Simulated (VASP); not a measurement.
MgF2, 6 atoms in the cell. Symmetry: C2/m, No. 12, monoclinic system. The conventional cell has a = 10.872 Å, b = 3.862 Å, c = 6.337 Å, α = 90.00°, β = 125.22°, γ = 90.00°. Mg (site symmetry m) has 5 F at 1.87 to 2.01 Å within 2.5 Å. F (site symmetry m) has 3 Mg at 1.98 to 2.01 Å and 2 F at 2.48 Å within 2.6 Å. F (site symmetry 2/m) has 2 Mg at 1.87 Å within 2.5 Å. Within 2.5 Å of F (site symmetry 2/m) lie 2 Mg at 1.87 Å. 

```yaml
Program: VASP 6.6.1
Task: single point
Functional: PBEsol
Potentials_or_basis: VASP PAW PBE potentials, release 64 (Mg, F)
Cutoff: 520 eV
k_mesh: 6 × 6 × 4
Occupations: gaussian, width 0.5 eV
Spin: no spin polarisation
Further_INCAR_settings: ALGO = Normal; EDIFF = 1e-07
```

Potentials or basis: VASP PAW PBE potentials, release 64 (Mg, F).

The run is started by

```sh
$ cat potpaw_PBE.64/Mg/POTCAR potpaw_PBE.64/F/POTCAR > POTCAR
$ mpirun -np 1 vasp_std > vasp.out
```

Hardware: 1 thread of Intel(R) Xeon(R) Platinum 8259CL CPU @ 2.50GHz (Skylake/Cascade Lake), with other jobs on the host.

How long does it take, and how much memory?

Run time: 2.2 min on 1 thread of Intel(R) Xeon(R) Platinum 8259CL CPU @ 2.50GHz (Skylake/Cascade Lake), on a shared host, peak memory 0.35 GiB. Counts: scf iterations 15, k points 47.
